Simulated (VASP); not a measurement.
# Cs (P6_3/mmc) in VASP: relaxation of cell and atoms with r2SCAN

Aim: the relaxation of cell and atoms of Cs with r2SCAN.

Program: VASP 6.6.1. These are calculated values, not measurements. Logs are shortened: lines on timing, memory, paths and dates and some standing lists are left out, and cuts for length are marked.

## Step 1: The cell of the first run

Symmetry: P6_3/mmc, No. 194, hexagonal system. Conventional cell: a = 5.566 Å, b = 5.566 Å, c = 18.522 Å, α = 90.00°, β = 90.00°, γ = 120.00°.

This isn't the form of Cs at room conditions, which is bcc.

## Step 2: Relaxation of cell and atoms, r2SCAN

POSCAR

```
Cs
1.0
    5.5659085693      0.0000000000      0.0000000000
   -2.7829542847      4.8202182162      0.0000000000
    0.0000000000      0.0000000000     18.5215751700
Cs
4
Direct
    0.0000000000      0.0000000000      0.0000000000
    0.3333333300      0.6666666700      0.2500000000
    0.0000000000      0.0000000000      0.5000000000
    0.6666666700      0.3333333300      0.7500000000
```

INCAR.step1

```
SYSTEM = Cs
ALGO = Normal
EDIFF = 1E-5
EDIFFG = -0.005
ENCUT = 550
GGA = PE
GGA_COMPAT = .False.
IBRION = 2
ISIF = 3
ISMEAR = 0
KPAR = 4
LASPH = .True.
LCHARG = .False.
LREAL = .False.
LWAVE = .True.
NELM = 120
NELMIN = 4
NSW = 100
PREC = Accurate
SIGMA = 0.1
```

INCAR.step2

```
SYSTEM = Cs
ALGO = Normal
EDIFF = 1E-7
EDIFFG = -0.005
ENCUT = 550
GGA_COMPAT = .False.
IBRION = 2
ISIF = 3
ISMEAR = 0
ISTART = 1
KPAR = 4
LASPH = .True.
LCHARG = .False.
LMIXTAU = .True.
LREAL = .False.
LWAVE = .False.
METAGGA = R2SCAN
NELM = 120
NELMIN = 4
NSW = 100
PREC = Accurate
SIGMA = 0.1
```

KPOINTS

```
k-points
0
Gamma
  9 9 4
  0 0 0
```

Potentials or basis: VASP PAW PBE potentials, release 64 (Cs_sv).

On the command line:

```console
$ cat potpaw_PBE.64/Cs_sv/POTCAR > POTCAR
$ cp INCAR.step1 INCAR
$ mpirun -np 4 vasp_std > vasp.out
$ cp INCAR.step2 INCAR
$ mpirun -np 4 vasp_std > vasp.out
```

OUTCAR:

```text
SYSTEM = Cs
   EDIFF = 1E-7
   EDIFFG = -0.005
   ENCUT = 550
   IBRION = 2
   ISIF = 3
   ISMEAR = 0
   ISTART = 1
   LASPH = .True.
   LREAL = .False.
   METAGGA = R2SCAN
   NELM = 120
   NELMIN = 4
   NSW = 100
   PREC = Accurate

 ion  position               nearest neighbor table
   1  0.000  0.000  0.000-
   2  0.333  0.667  0.250-
   3  0.000  0.000  0.500-
   4  0.667  0.333  0.750-

  LATTYP: Found a hexagonal cell.
 ALAT       =     5.5659085693
 C/A-ratio  =     3.3276822534

  Lattice vectors:

 A1 = (   5.5659085693,   0.0000000000,   0.0000000000)
 A2 = (  -2.7829542847,   4.8202182162,   0.0000000000)
 A3 = (   0.0000000000,   0.0000000000,  18.5215751700)

Analysis of symmetry for initial positions (statically):
=====================================================================
 Subroutine PRICEL returns:
 Original cell was already a primitive cell.

 Routine SETGRP: Setting up the symmetry group for a
 hexagonal supercell.

 Subroutine GETGRP returns: Found 24 space group operations
 (whereof 12 operations were pure point group operations)
 out of a pool of 24 trial point group operations.

The static configuration has the point symmetry D_3d.
 The point group associated with its full space group is D_6h.

Analysis of symmetry for dynamics (positions and initial velocities):
=====================================================================
 Subroutine PRICEL returns:
 Original cell was already a primitive cell.

 Routine SETGRP: Setting up the symmetry group for a
 hexagonal supercell.

 Subroutine GETGRP returns: Found 24 space group operations
 (whereof 12 operations were pure point group operations)
 out of a pool of 24 trial point group operations.

The dynamic configuration has the point symmetry D_3d.
 The point group associated with its full space group is D_6h.

 Subroutine INISYM returns: Found 24 space group operations
 (whereof 12 operations are pure point group operations),
 and found     1 'primitive' translations

----------------------------------------------------------------------------------------

                                     Primitive cell

  volume of cell :     496.9134

  direct lattice vectors                    reciprocal lattice vectors
     5.565908569  0.000000000  0.000000000     0.179665186  0.103729744  0.000000000
    -2.782954285  4.820218216  0.000000000     0.000000000  0.207459487  0.000000000
     0.000000000  0.000000000 18.521575170     0.000000000  0.000000000  0.053991088

  length of vectors
     5.565908569  5.565908569 18.521575170     0.207459487  0.207459487  0.053991088

  position of ions in fractional coordinates (direct lattice)
     0.000000000  0.000000000  0.000000000
     0.333333330  0.666666670  0.250000000
     0.000000000  0.000000000  0.500000000
     0.666666670  0.333333330  0.750000000

  ion indices of the primitive-cell ions
   primitive index   ion index
                 1           1
                 2           2
                 3           3
                 4           4

----------------------------------------------------------------------------------------

 KPOINTS: k-points

Automatic generation of k-mesh.
 Grid dimensions read from file:
 generate k-points for:    9    9    4

 Generating k-lattice:

  Cartesian coordinates                     Fractional coordinates (reciprocal lattice)
     0.019962798  0.011525527  0.000000000     0.111111111  0.000000000  0.000000000
     0.000000000  0.023051054  0.000000000     0.000000000  0.111111111  0.000000000
     0.000000000  0.000000000  0.013497772     0.000000000  0.000000000  0.250000000

  Length of vectors
     0.023051054  0.023051054  0.013497772

  Shift w.r.t. Gamma in fractional coordinates (k-lattice)
     0.000000000  0.000000000  0.000000000

 Subroutine IBZKPT returns following result:
 ===========================================

 Found     36 irreducible k-points:

 Following reciprocal coordinates:
            Coordinates               Weight
  0.000000  0.000000  0.000000      1.000000
  0.111111  0.000000  0.000000      6.000000
  0.222222 -0.000000  0.000000      6.000000
  0.333333  0.000000  0.000000      6.000000
  0.444444 -0.000000  0.000000      6.000000
  0.111111  0.111111  0.000000      6.000000
[... 16 lines left out ...]
  0.333333  0.222222  0.250000     24.000000
  0.333333  0.333333  0.250000      4.000000
 [... further k-points ...]
   k-points           NKPTS =     36   k-points in BZ     NKDIM =     36   number of bands    NBANDS=     22
   number of dos      NEDOS =    301   number of ions     NIONS =      4
   total plane-waves  NPLWV = 331776
   dimension x,y,z NGX =    48 NGY =   48 NGZ =  144
   dimension x,y,z NGXF=    96 NGYF=   96 NGZF=  288
   ions per type =               4
   NGX,Y,Z   is equivalent  to a cutoff of  14.34, 14.34, 12.93 a.u.
   NGXF,Y,Z  is equivalent  to a cutoff of  28.67, 28.67, 25.85 a.u.
 SYSTEM =  Cs
   PREC   = accura    normal or accurate (medium, high low for compatibility)
   ISTART =      1    job   : 0-new  1-cont  2-samecut
   ICHARG =      0    charge: 1-file 2-atom 10-const
   ISPIN  =      1    spin polarized calculation?
   LNONCOLLINEAR =      F non collinear calculations
   LSORBIT =      F    spin-orbit coupling
   LASPH  =      T    aspherical Exc in radial PAW
   ENCUT  =  550.0 eV  40.42 Ry    6.36 a.u.  10.64 10.64 35.42*2*pi/ulx,y,z
   NELM   =    120;   NELMIN=  4; NELMDL=  0     # of ELM steps
   EDIFF  = 0.1E-06   stopping-criterion for ELM
   LREAL  =      F    real-space projection
   EDIFFG = -.5E-02   stopping-criterion for IOM
   NSW    =    100    number of steps for IOM
   IBRION =      2    ionic relax: 0-MD 1-quasi-New 2-CG
   NFREE  =      1    steps in history (QN), initial steepest desc. (CG)
   ISIF   =      3    stress and relaxation
   ISYM   =      2    0-nonsym 1-usesym 2-fastsym
   POTIM  = 0.5000    time-step for ionic-motion
   TEBEG  =    0.0;   TEEND  =   0.0 temperature during run
   PSTRESS=    0.0 pullay stress
   NELECT =      36.0000    total number of electrons
   NUPDOWN=      -1.0000    fix difference up-down
   EMIN   =  10.00;   EMAX   =-10.00  energy-range for DOS
   EFERMI =   0.00;   METHOD = LEGACY
   ISMEAR =     0;   SIGMA  =   0.10  broadening in eV -4-tet -1-fermi 0-gaus
   EFERMI_NEDOS =   21; number of points for ismear=-14 and -15
   IALGO  =     38    algorithm
   IMIX   =      4    mixing-type and parameters
     AMIX     =   0.40;   BMIX     =  1.00
     AMIX_MAG =   1.60;   BMIX_MAG =  1.00
  volume/ion in A,a.u.               =     124.23       838.33
  Fermi-wavevector in a.u.,A,eV,Ry     =   0.682468  1.289677  6.337079  0.465762
  Thomas-Fermi vector in A             =   1.761550
   LORBIT       =      0    0 simple, 1 ext, 2 COOP (PROOUT), +10 PAW based schemes
   METAGGA = R2SCAN    functional components
   LHFCALC =     F    Hartree Fock is set to
   AEXX    =    0.0000 exact exchange contribution
   IVDW    =     0    specifies the selected vdW correction
   LEPSILON=     F    determine dielectric tensor
   LRPA    =     F    only Hartree local field effects (RPA)
 conjugate gradient relaxation of ions
 non-spin polarized calculation
 Gauss-broadening in eV      SIGMA  =   0.10
  energy-cutoff  :      550.00
  volume of cell :      496.91
 maximum number of plane-waves:     14627
 NGX is ok and might be reduce to    48

--------------------------------------- Ionic step        1  -------------------------------------------

 number of electron      36.0000003 magnetization

 Free energy of the ion-electron system (eV)
  ---------------------------------------------------
  ext. energy  EPLUGINS =         0.00000000
  ---------------------------------------------------
  free energy    TOTEN  =      -100.08210141 eV

  energy without entropy =     -100.06348444  energy(sigma->0) =     -100.07279293

------------------------ aborting loop because EDIFF is reached ----------------------------------------

  FORCE on cell =-STRESS in cart. coord.  units (eV):
  Direction    XX          YY          ZZ          XY          YZ          ZX
  --------------------------------------------------------------------------------------
  -------------------------------------------------------------------------------------
  Total        0.0013466      0.0013466     -0.0557356     -0.0000000     -0.0000000     -0.0000000
  in kB        0.0043417      0.0043417     -0.1797060     -0.0000000     -0.0000000     -0.0000000
  external PRESSURE =      -0.0570076 kB  Pullay stress =       0.0000000 kB

 VOLUME and BASIS-vectors are now :
 -----------------------------------------------------------------------------
  energy-cutoff  :      550.00
  volume of cell :      496.91
      direct lattice vectors                 reciprocal lattice vectors
     5.565908569  0.000000000  0.000000000     0.179665186  0.103729744  0.000000000
    -2.782954285  4.820218216  0.000000000     0.000000000  0.207459487  0.000000000
     0.000000000  0.000000000 18.521575170     0.000000000  0.000000000  0.053991088
[... 115 lines left out ...]
 POSITION                                       TOTAL-FORCE (eV/Angst)
 -----------------------------------------------------------------------------------
     -0.00000     -0.00000     18.39707        -0.000000      0.000000     -0.000000
     -0.00000      3.21400      4.59927         0.000000     -0.000000     -0.000000
     -0.00000     -0.00000      9.19854        -0.000000      0.000000     -0.000000
      2.78341      1.60700     13.79780        -0.000000      0.000000      0.000000
 -----------------------------------------------------------------------------------
    total drift:                                0.000000     -0.000000      0.000000

  FREE ENERGIE OF THE ION-ELECTRON SYSTEM (eV)
  ---------------------------------------------------
  free  energy   TOTEN  =      -100.0822021342 eV

  energy  without entropy=     -100.0633160627  energy(sigma->0) =     -100.07275910

--------------------------------------- Ionic step        5  -------------------------------------------

 number of electron      36.0000005 magnetization

 Free energy of the ion-electron system (eV)
  ---------------------------------------------------
  ext. energy  EPLUGINS =         0.00000000
  ---------------------------------------------------
  free energy    TOTEN  =      -100.08222909 eV

  energy without entropy =     -100.06344118  energy(sigma->0) =     -100.07283513

 E-fermi :   0.3887     XC(G=0):  -5.4519

 val. band max:        0.3819775321   @ k =   0.4444  -0.0000   0.2500
 cond. band min:       0.4178496901   @ k =   0.0000   0.0000   0.0000
 fundamental gap:      0.0358721580
 Fermi energy:         0.3887225030

 k-point     1 :       0.0000    0.0000    0.0000
  band No.  band energies     occupation
      1     -24.4668      2.00000
      2     -24.4649      2.00000
      3     -24.4642      2.00000
      4     -24.4623      2.00000
      5     -10.9486      2.00000
      6     -10.8971      2.00000
[... 14 lines left out ...]
     21       0.9359      0.00000
     22       2.0789      0.00000
[... 552 lines left out ...]
  band No.  band energies     occupation
      1     -24.4611      2.00000
      2     -24.4611      2.00000
      3     -24.4604      2.00000
      4     -24.4604      2.00000
      5     -10.9267      2.00000
      6     -10.9249      2.00000
[... 14 lines left out ...]
     21       1.1265      0.00000
     22       1.2372      0.00000

 [... further k-points ...]

------------------------ aborting loop because EDIFF is reached ----------------------------------------

  FORCE on cell =-STRESS in cart. coord.  units (eV):
  Direction    XX          YY          ZZ          XY          YZ          ZX
  --------------------------------------------------------------------------------------
  -------------------------------------------------------------------------------------
  Total        0.0117169      0.0117169      0.0006737     -0.0000000      0.0000000      0.0000000
  in kB        0.0379421      0.0379421      0.0021815     -0.0000000      0.0000000      0.0000000
  external PRESSURE =       0.0260219 kB  Pullay stress =       0.0000000 kB

 VOLUME and BASIS-vectors are now :
 -----------------------------------------------------------------------------
  energy-cutoff  :      550.00
  volume of cell :      494.77
      direct lattice vectors                 reciprocal lattice vectors
     5.566518182 -0.000000000 -0.000000000     0.179645510  0.103718384  0.000000000
    -2.783259091  4.820746156  0.000000000     0.000000000  0.207436768  0.000000000
    -0.000000000 -0.000000000 18.437609302     0.000000000  0.000000000  0.054236967

 POSITION                                       TOTAL-FORCE (eV/Angst)
 -----------------------------------------------------------------------------------
     -0.00000      0.00000      0.00000        -0.000000      0.000000      0.000000
     -0.00000      3.21383      4.60940        -0.000000      0.000000     -0.000000
     -0.00000     -0.00000      9.21880        -0.000000      0.000000      0.000000
      2.78326      1.60692     13.82821         0.000000     -0.000000      0.000000
 -----------------------------------------------------------------------------------
    total drift:                                0.000000     -0.000000      0.000000

  FREE ENERGIE OF THE ION-ELECTRON SYSTEM (eV)
  ---------------------------------------------------
  free  energy   TOTEN  =      -100.0822290878 eV

  energy  without entropy=     -100.0634411753  energy(sigma->0) =     -100.07283513

 reached required accuracy - stopping structural energy minimisation
```

Wall time 85 min (4 MPI ranks of AMD EPYC 7R13 (Zen 3), shared host); peak memory 1.1 GiB.

What came out:

| Property | Result |
| --- | --- |
| Free energy | -100.0822 eV |
| Relaxed volume | 123.69 Å³/atom |
| Relaxed cell | a = 5.567 Å, b = 5.567 Å, c = 18.438 Å, α = 90.00°, β = 90.00°, γ = 120.00° |
| Space group after relaxing (to 0.1 Å) | P6_3/mmc (No. 194) |
| Energy gained by relaxing | 0.0 meV/atom |
| Ionic steps | 5 |
| Pressure after relaxing | 0.0 GPa |
| Band gap on the k mesh | zero (bands 18 and 19 overlap by 1.76 eV) |

Step by step:
| step | energy change (eV) | largest force (eV/Å) | pressure (GPa) | volume (Å³) |
| --- | --- | --- | --- | --- |
| 1 | 0.0000 | 0.0000 | -0.01 | 496.91 |
| 2 | 0.0000 | 0.0000 | 0.00 | 496.60 |
| 3 | -0.0001 | 0.0000 | 0.00 | 495.64 |
| 4 | -0.0001 | 0.0000 | 0.01 | 493.73 |
| 5 | -0.0001 | 0.0000 | 0.00 | 494.77 |

Final structure:
```
CELL_PARAMETERS angstrom
5.56652 0.00000 0.00000
-2.78326 4.82075 0.00000
0.00000 0.00000 18.43761
ATOMIC_POSITIONS crystal
Cs 0.00000 0.00000 0.00000
Cs 0.33333 0.66667 0.25000
Cs 0.00000 0.00000 0.50000
Cs 0.66667 0.33333 0.75000
```

Levels at points of the mesh, in eV from the Fermi level:
| k point | band 15 | band 16 | band 17 | band 18 | band 19 | band 20 | band 21 | band 22 |
| --- | --- | --- | --- | --- | --- | --- | --- | --- |
| (0.00, 0.00, 0.00) | -11.23 | -11.23 | -1.74 | -1.14 | -1.14 | 0.03 | 0.55 | 1.69 |
| (0.00, 0.00, 0.50) | -11.23 | -11.23 | -1.58 | -1.58 | -0.50 | -0.50 | 1.05 | 1.05 |

Caveat: the PAW data sets were made with another functional, which shifts forces and pressure a little; spin-orbit coupling is left out, which moves the levels of the heavy elements.

The gap in the log of VASP goes by the Fermi energy; the results here count the filled bands.